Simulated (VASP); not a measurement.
# Cu (Fm-3m) in VASP: notebook

Runs on Cu. Level: PBE. Tasks: relaxation of cell and atoms, single point.

Everything below comes from runs of VASP 6.6.1. Logs are shortened: lines on timing, memory, paths and dates and some standing lists are left out, and cuts for length are marked.

## Step 1: The cell of the first run

The structure is cubic, space group Fm-3m (No. 225). The conventional cell has a = 3.582 Å, b = 3.582 Å, c = 3.582 Å, α = 90.00°, β = 90.00°, γ = 90.00°. Within 3.3 Å of Cu (site symmetry m-3m) lie 12 Cu at 2.53 Å.

## Step 2: Relaxation of cell and atoms, PBE

INCAR reads:

```
PREC     = Accurate       # precision mode
ENCUT    = 600            # plane-wave cutoff, eV
EDIFF    = 1E-7           # SCF threshold, eV
ISMEAR   = 0              # smearing method
SIGMA    = 0.3            # smearing width, eV
LREAL    = False          # projectors in reciprocal space
LASPH    = True           # aspherical terms in the spheres
NELM     = 120            # most SCF steps
ALGO     = Normal         # electronic algorithm
ISIF     = 3              # what is computed and relaxed
LWAVE    = False          # write WAVECAR
LCHARG   = False          # write CHGCAR
GGA      = PE             # functional
IBRION   = 2              # ionic algorithm
NSW      = 100            # ionic steps
EDIFFG   = -0.002         # ionic threshold
GGA_COMPAT= False        
NELMIN   = 4
```

KPOINTS reads:

```
regular mesh
0
Gamma
  20 20 20
```

POSCAR reads:

```
Cu
1.0
    0.0000000000      1.7909550000      1.7909550000
    1.7909550000      0.0000000000      1.7909550000
    1.7909550000      1.7909550000      0.0000000000
Cu
1
Direct
    0.0000000000      0.0000000000      0.0000000000
```

Potentials or basis: VASP PAW PBE potentials, release 64 (Cu).

Launch:

```
> cat potpaw_PBE.64/Cu/POTCAR > POTCAR
> mpirun -np 1 vasp_std > vasp.out
```

OUTCAR:

```text
PREC = Accurate
   ENCUT = 600
   EDIFF = 1E-7
   ISMEAR = 0
   LREAL = False
   LASPH = True
   NELM = 120
   ISIF = 3
   GGA = PE
   IBRION = 2
   NSW = 100
   EDIFFG = -0.002
   NELMIN = 4

 ion  position               nearest neighbor table
   1  0.000  0.000  0.000-

  LATTYP: Found a face centered cubic cell.
 ALAT       =     3.5819100000

  Lattice vectors:

 A1 = (   0.0000000000,   1.7909550000,   1.7909550000)
 A2 = (   1.7909550000,   0.0000000000,   1.7909550000)
 A3 = (   1.7909550000,   1.7909550000,   0.0000000000)

Analysis of symmetry for initial positions (statically):
=====================================================================
 Subroutine PRICEL returns:
 Original cell was already a primitive cell.

 Routine SETGRP: Setting up the symmetry group for a
 face centered cubic supercell.

 Subroutine GETGRP returns: Found 48 space group operations
 (whereof 48 operations were pure point group operations)
 out of a pool of 48 trial point group operations.

The static configuration has the point symmetry O_h .

Analysis of symmetry for dynamics (positions and initial velocities):
=====================================================================
 Subroutine PRICEL returns:
 Original cell was already a primitive cell.

 Routine SETGRP: Setting up the symmetry group for a
 face centered cubic supercell.

 Subroutine GETGRP returns: Found 48 space group operations
 (whereof 48 operations were pure point group operations)
 out of a pool of 48 trial point group operations.

The dynamic configuration has the point symmetry O_h .

 Subroutine INISYM returns: Found 48 space group operations
 (whereof 48 operations are pure point group operations),
 and found     1 'primitive' translations

----------------------------------------------------------------------------------------

                                     Primitive cell

  volume of cell :      11.4890

  direct lattice vectors                    reciprocal lattice vectors
     0.000000000  1.790955000  1.790955000    -0.279180661  0.279180661  0.279180661
     1.790955000  0.000000000  1.790955000     0.279180661 -0.279180661  0.279180661
     1.790955000  1.790955000  0.000000000     0.279180661  0.279180661 -0.279180661

  length of vectors
     2.532792851  2.532792851  2.532792851     0.483555089  0.483555089  0.483555089

  position of ions in fractional coordinates (direct lattice)
     0.000000000  0.000000000  0.000000000

  ion indices of the primitive-cell ions
   primitive index   ion index
                 1           1

----------------------------------------------------------------------------------------

 KPOINTS: regular mesh

Automatic generation of k-mesh.
 Grid dimensions read from file:
 generate k-points for:   20   20   20

 Generating k-lattice:

  Cartesian coordinates                     Fractional coordinates (reciprocal lattice)
    -0.013959033  0.013959033  0.013959033     0.050000000  0.000000000  0.000000000
     0.013959033 -0.013959033  0.013959033     0.000000000  0.050000000  0.000000000
     0.013959033  0.013959033 -0.013959033     0.000000000  0.000000000  0.050000000

  Length of vectors
     0.024177754  0.024177754  0.024177754

  Shift w.r.t. Gamma in fractional coordinates (k-lattice)
     0.000000000  0.000000000  0.000000000

 Subroutine IBZKPT returns following result:
 ===========================================

 Found    256 irreducible k-points:

 Following reciprocal coordinates:
            Coordinates               Weight
  0.000000  0.000000  0.000000      1.000000
  0.050000  0.000000  0.000000      8.000000
  0.100000  0.000000  0.000000      8.000000
  0.150000  0.000000  0.000000      8.000000
  0.200000  0.000000  0.000000      8.000000
  0.250000  0.000000  0.000000      8.000000
[... 16 lines left out ...]
 -0.400000  0.050000  0.000000     24.000000
 -0.350000  0.050000  0.000000     24.000000
 [... further k-points ...]
   k-points           NKPTS =    256   k-points in BZ     NKDIM =    256   number of bands    NBANDS=      9
   number of dos      NEDOS =    301   number of ions     NIONS =      1
   total plane-waves  NPLWV =   8000
   dimension x,y,z NGX =    20 NGY =   20 NGZ =   20
   dimension x,y,z NGXF=    40 NGYF=   40 NGZF=   40
   ions per type =               1
   NGX,Y,Z   is equivalent  to a cutoff of  13.13, 13.13, 13.13 a.u.
   NGXF,Y,Z  is equivalent  to a cutoff of  26.25, 26.25, 26.25 a.u.
 SYSTEM =  unknown system
   PREC   = accura    normal or accurate (medium, high low for compatibility)
   ISTART =      0    job   : 0-new  1-cont  2-samecut
   ICHARG =      2    charge: 1-file 2-atom 10-const
   ISPIN  =      1    spin polarized calculation?
   LNONCOLLINEAR =      F non collinear calculations
   LSORBIT =      F    spin-orbit coupling
   LASPH  =      T    aspherical Exc in radial PAW
   ENCUT  =  600.0 eV  44.10 Ry    6.64 a.u.   5.06  5.06  5.06*2*pi/ulx,y,z
   NELM   =    120;   NELMIN=  4; NELMDL= -5     # of ELM steps
   EDIFF  = 0.1E-06   stopping-criterion for ELM
   LREAL  =      F    real-space projection
   EDIFFG = -.2E-02   stopping-criterion for IOM
   NSW    =    100    number of steps for IOM
   IBRION =      2    ionic relax: 0-MD 1-quasi-New 2-CG
   NFREE  =      1    steps in history (QN), initial steepest desc. (CG)
   ISIF   =      3    stress and relaxation
   ISYM   =      2    0-nonsym 1-usesym 2-fastsym
   POTIM  = 0.5000    time-step for ionic-motion
   TEBEG  =    0.0;   TEEND  =   0.0 temperature during run
   PSTRESS=    0.0 pullay stress
   NELECT =      11.0000    total number of electrons
   NUPDOWN=      -1.0000    fix difference up-down
   EMIN   =  10.00;   EMAX   =-10.00  energy-range for DOS
   EFERMI =   0.00;   METHOD = LEGACY
   ISMEAR =     0;   SIGMA  =   0.30  broadening in eV -4-tet -1-fermi 0-gaus
   EFERMI_NEDOS =   21; number of points for ismear=-14 and -15
   IALGO  =     38    algorithm
   IMIX   =      4    mixing-type and parameters
     AMIX     =   0.40;   BMIX     =  1.00
     AMIX_MAG =   1.60;   BMIX_MAG =  1.00
  volume/ion in A,a.u.               =      11.49        77.53
  Fermi-wavevector in a.u.,A,eV,Ry     =   1.613533  3.049134 35.422593  2.603487
  Thomas-Fermi vector in A             =   2.708587
   LORBIT       =      0    0 simple, 1 ext, 2 COOP (PROOUT), +10 PAW based schemes
   GGA     = PE    functional components
   LHFCALC =     F    Hartree Fock is set to
   AEXX    =    0.0000 exact exchange contribution
   IVDW    =     0    specifies the selected vdW correction
   LEPSILON=     F    determine dielectric tensor
   LRPA    =     F    only Hartree local field effects (RPA)
 conjugate gradient relaxation of ions
 non-spin polarized calculation
 Gauss-broadening in eV      SIGMA  =   0.30
  energy-cutoff  :      600.00
  volume of cell :       11.49
 maximum number of plane-waves:       392
   NGX = 11   NGY = 11   NGZ = 11

--------------------------------------- Ionic step        1  -------------------------------------------

 number of electron      11.0000011 magnetization

 Free energy of the ion-electron system (eV)
  ---------------------------------------------------
  ext. energy  EPLUGINS =         0.00000000
  ---------------------------------------------------
  free energy    TOTEN  =        -3.72449045 eV

  energy without entropy =       -3.71185337  energy(sigma->0) =       -3.71817191

------------------------ aborting loop because EDIFF is reached ----------------------------------------

  FORCE on cell =-STRESS in cart. coord.  units (eV):
  Direction    XX          YY          ZZ          XY          YZ          ZX
  --------------------------------------------------------------------------------------
  -------------------------------------------------------------------------------------
  Total        0.4896271      0.4896271      0.4896271      0.0000000     -0.0000000      0.0000000
  in kB       68.2797575     68.2797575     68.2797575      0.0000000     -0.0000000      0.0000000
  external PRESSURE =      68.2797575 kB  Pullay stress =       0.0000000 kB

 VOLUME and BASIS-vectors are now :
 -----------------------------------------------------------------------------
  energy-cutoff  :      600.00
  volume of cell :       11.49
      direct lattice vectors                 reciprocal lattice vectors
     0.000000000  1.790955000  1.790955000    -0.279180661  0.279180661  0.279180661
     1.790955000  0.000000000  1.790955000     0.279180661 -0.279180661  0.279180661
     1.790955000  1.790955000  0.000000000     0.279180661  0.279180661 -0.279180661
[... 36 lines left out ...]
 POSITION                                       TOTAL-FORCE (eV/Angst)
 -----------------------------------------------------------------------------------
      0.00000      0.00000      0.00000        -0.000000     -0.000000      0.000000
 -----------------------------------------------------------------------------------
    total drift:                                0.000000      0.000000      0.000000

  FREE ENERGIE OF THE ION-ELECTRON SYSTEM (eV)
  ---------------------------------------------------
  free  energy   TOTEN  =        -3.7317703629 eV

  energy  without entropy=       -3.7188094658  energy(sigma->0) =       -3.72528991

--------------------------------------- Ionic step        3  -------------------------------------------

 number of electron      10.9999996 magnetization

 Free energy of the ion-electron system (eV)
  ---------------------------------------------------
  ext. energy  EPLUGINS =         0.00000000
  ---------------------------------------------------
  free energy    TOTEN  =        -3.73508512 eV

  energy without entropy =       -3.72223951  energy(sigma->0) =       -3.72866232

 E-fermi :   7.3859     XC(G=0): -12.6293

 val. band max:        7.3303769706   @ k =   0.5000   0.2500   0.1000
 cond. band min:       7.3957691632   @ k =   0.5000   0.3500   0.1500
 fundamental gap:      0.0653921927
 Fermi energy:         7.3859455881

 k-point     1 :       0.0000    0.0000    0.0000
  band No.  band energies     occupation
      1      -1.8448      2.00000
      2       4.4018      2.00000
      3       4.4018      2.00000
      4       4.4018      2.00000
      5       5.2025      2.00000
      6       5.2025      2.00000
      7      29.8396      0.00000
      8      32.3544      0.00000
      9      32.3544      0.00000

 k-point     2 :       0.0500    0.0000    0.0000
  band No.  band energies     occupation
      1      -1.7547      2.00000
      2       4.3829      2.00000
      3       4.4188      2.00000
      4       4.4188      2.00000
      5       5.1957      2.00000
      6       5.1957      2.00000
      7      29.3268      0.00000
      8      31.1516      0.00000
      9      32.0494      0.00000
[... 253 lines left out ...]
 k-point    24 :      -0.3500    0.0500    0.0000
  band No.  band energies     occupation
      1       1.9341      2.00000
      2       4.4278      2.00000
      3       4.4665      2.00000
      4       4.6049      2.00000
      5       5.5103      2.00000
      6       5.7877      2.00000
      7      14.5618      0.00000
      8      26.9804      0.00000
      9      29.3809      0.00000

 [... further k-points ...]

------------------------ aborting loop because EDIFF is reached ----------------------------------------

  FORCE on cell =-STRESS in cart. coord.  units (eV):
  Direction    XX          YY          ZZ          XY          YZ          ZX
  --------------------------------------------------------------------------------------
  -------------------------------------------------------------------------------------
  Total        0.0010352      0.0010352      0.0010352     -0.0000000     -0.0000000      0.0000000
  in kB        0.1381071      0.1381071      0.1381071     -0.0000000     -0.0000000      0.0000000
  external PRESSURE =       0.1381071 kB  Pullay stress =       0.0000000 kB

 VOLUME and BASIS-vectors are now :
 -----------------------------------------------------------------------------
  energy-cutoff  :      600.00
  volume of cell :       12.01
      direct lattice vectors                 reciprocal lattice vectors
     0.000000000  1.817609452  1.817609452    -0.275086598  0.275086598  0.275086598
     1.817609452 -0.000000000  1.817609452     0.275086598 -0.275086598  0.275086598
     1.817609452  1.817609452  0.000000000     0.275086598  0.275086598 -0.275086598

 POSITION                                       TOTAL-FORCE (eV/Angst)
 -----------------------------------------------------------------------------------
      0.00000      0.00000      0.00000         0.000000      0.000000      0.000000
 -----------------------------------------------------------------------------------
    total drift:                                0.000000      0.000000      0.000000

  FREE ENERGIE OF THE ION-ELECTRON SYSTEM (eV)
  ---------------------------------------------------
  free  energy   TOTEN  =        -3.7350851210 eV

  energy  without entropy=       -3.7222395143  energy(sigma->0) =       -3.72866232

 reached required accuracy - stopping structural energy minimisation
```

Run time: 42 s. Hardware: 1 thread of Intel Xeon (Emerald Rapids), shared host; peak memory 0.15 GiB.

What came out:

* Free energy: -3.7351 eV
* Relaxed volume: 12.01 Å³/atom
* Relaxed cell: a = 2.570 Å, b = 2.570 Å, c = 2.570 Å, α = 60.00°, β = 60.00°, γ = 60.00°
* Space group after relaxing (to 0.1 Å): Fm-3m (No. 225)
* Energy gained by relaxing: 10.6 meV/atom
* Ionic steps: 3
* Pressure after relaxing: 0.0 GPa
* Band gap on the k mesh: zero (an odd number of electrons rules out a gap without spin polarisation)

Step by step:
| step | energy change (eV) | largest force (eV/Å) | pressure (GPa) | volume (Å³) |
| --- | --- | --- | --- | --- |
| 1 | 0.0000 | 0.0000 | 6.83 | 11.49 |
| 2 | -0.0073 | 0.0000 | -3.30 | 12.32 |
| 3 | -0.0106 | 0.0000 | 0.01 | 12.01 |

Final structure:
```
Cu
1.0
     0.00000    1.81761    1.81761
     1.81761    0.00000    1.81761
     1.81761    1.81761    0.00000
Cu
1
Direct
  0.00000 0.00000 0.00000
```

Caveat: so wide a smearing shifts energies and pressures.

(Part 1 of 2 ends here.)

The gap in the log of VASP goes by the Fermi energy; the results here count the filled bands.